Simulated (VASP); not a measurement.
A run of VASP 6.6.1:

The input INCAR:

```
PREC = Accurate ; ENCUT = 520
EDIFF = 1E-8 ; ISMEAR = 1
SIGMA = 0.1 ; LREAL = False
LASPH = True ; NELM = 60
ALGO = Normal ; ISIF = 2
LWAVE = False ; LCHARG = False
GGA = PS ; NBANDS = 10
IBRION = 8 ; NSW = 1
```

KPOINTS

```
Automatic mesh
0
Gamma
  10 10 10
```

File POSCAR:

```
I
1.0
   -2.0893754400      2.0893754400      2.0893754400
    2.0893754400     -2.0893754400      2.0893754400
    2.0893754400      2.0893754400     -2.0893754400
I
1
Direct
    0.0000000000      0.0000000000      0.0000000000
```

Potentials or basis: VASP PAW PBE potentials, release 64 (I).

Run with:

```console
$ cat potpaw_PBE.64/I/POTCAR > POTCAR
$ mpirun -np 1 vasp_std > vasp.out
```

Hardware: 1 thread of AMD EPYC 7R13 Processor (Zen 3) (shared host).

Q: Estimate the wall time of this run.

A: Run time: 49 s on 1 thread of AMD EPYC 7R13 Processor (Zen 3), on a shared host, peak memory 0.19 GiB. Counts: scf iterations 25, k points 47.
